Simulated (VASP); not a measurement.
Crystal: Ni3Pt.

```xyz
8
Lattice="3.6246 0.0000 0.0000 0.0000 7.2491 0.0000 0.0000 0.0000 3.6246" Properties=species:S:1:pos:R:3 pbc="T T T"
Ni    1.8123    0.0000    1.8123
Ni    0.0000    1.8123    1.8123
Ni    1.8123    1.8123    0.0000
Ni    1.8123    3.6246    1.8123
Ni    0.0000    5.4369    1.8123
Ni    1.8123    5.4369    0.0000
Pt    0.0000    0.0000    0.0000
Pt    0.0000    3.6246    0.0000
```

Base run:

```yaml
Program: VASP 6.6.1
Functional: PBEsol
Potentials_or_basis: VASP PAW PBE potentials, release 64 (Ni, Pt)
Cutoff: 600 eV
k_mesh: 6 × 3 × 6
Occupations: gaussian, width 0.1 eV
Spin: collinear spin, antiferromagnetic start
Starting_moments: "[1.8, 1.8, 1.8, -1.8, -1.8, -1.8, 0.0, 0.0] μB"
```

Its results: pressure -6.7 GPa; net moment 0.00 μB per cell; site moments Ni -0.00, +0.18, +0.00, -0.18 (each value once); Pt -0.00, +0.00 μB.

**Question.** The run is repeated on the same cell with these changes: spin from collinear spin, antiferromagnetic start to collinear spin, ferromagnetic start; moments at the start from [1.8, 1.8, 1.8, -1.8, -1.8, -1.8, 0.0, 0 to [1.8, 1.8, 1.8, 1.8, 1.8, 1.8, 0.0, 0.0]. What comes out?

**Answer.** Pressure -4.7 GPa; net moment 4.80 μB per cell; site moments Ni +0.70; Pt +0.33 μB.

Caveats: the cell stands under tension; the PAW data sets were made with another functional, which shifts forces and pressure a little.

Run times: of two timed runs behind this (PBEsol single point; inputs of 8 atoms), the shorter took 12 min of wall time and the longer 16 min, on one MPI rank of Intel Xeon 8259CL. Launch command: `mpirun -np 1 vasp_std > vasp.out`. The hosts were shared with other jobs, which can slow a run.
